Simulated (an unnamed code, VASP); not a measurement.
## BN in VASP and in the unnamed code

```
B N
1.0
     2.46900    0.00000    0.00000
    -1.23450    2.13822    0.00000
     0.00000    0.00000   28.00000
B N
1 1
Direct
  0.33333 0.66667 0.51530
  0.66667 0.33333 0.48470
```

Alike in both runs: task single point; functional PBE; k mesh 12 × 12 × 1; occupations gaussian, width 0.02 eV; no spin polarisation.

|  | VASP | unnamed code |
| --- | --- | --- |
| version | VASP 6.6.1 | unnamed code |
| potentials or method | VASP PAW PBE potentials, release 64 (B, N) | scalar-relativistic, plane waves, PAW |
| plane-wave cutoff (eV) | 520 | 420 |
| valence electrons in the cell | 8 | 8 |

|  | VASP | unnamed code | unnamed code less VASP |
| --- | --- | --- | --- |
| gap on the k mesh at the Fermi level (eV) | none | none | - |
| rms of the force components (eV/Å) | 5.000 | 5.009 | +0.0086 |

Atom by atom the forces differ by 0.009 eV/Å (rms over components). A gap of «none» marks a metal or a gap that the smearing closes. With one functional, cell and mesh, what is left measures potentials, basis and numerics.

Cost of the runs:

|  | VASP | unnamed code |
| --- | --- | --- |
| wall time | not given | 1.4 s |
| run on | 1 core | 1 thread |
| processor | Intel Xeon 8259CL | AMD EPYC 9R45 (Zen 5) |
| launch command | `mpirun -np 1 vasp_std > vasp.out` | `dft run input.yaml --threads 1 --pin off --max-ram 3072MiB --backend cpu --events-out ev --progress --plain --runs-dir out` |

Each run was timed once on a host shared with other jobs, which can slow it. A time includes anything else that the run computed. The unnamed code was a development build. These times show the scale of the cost.
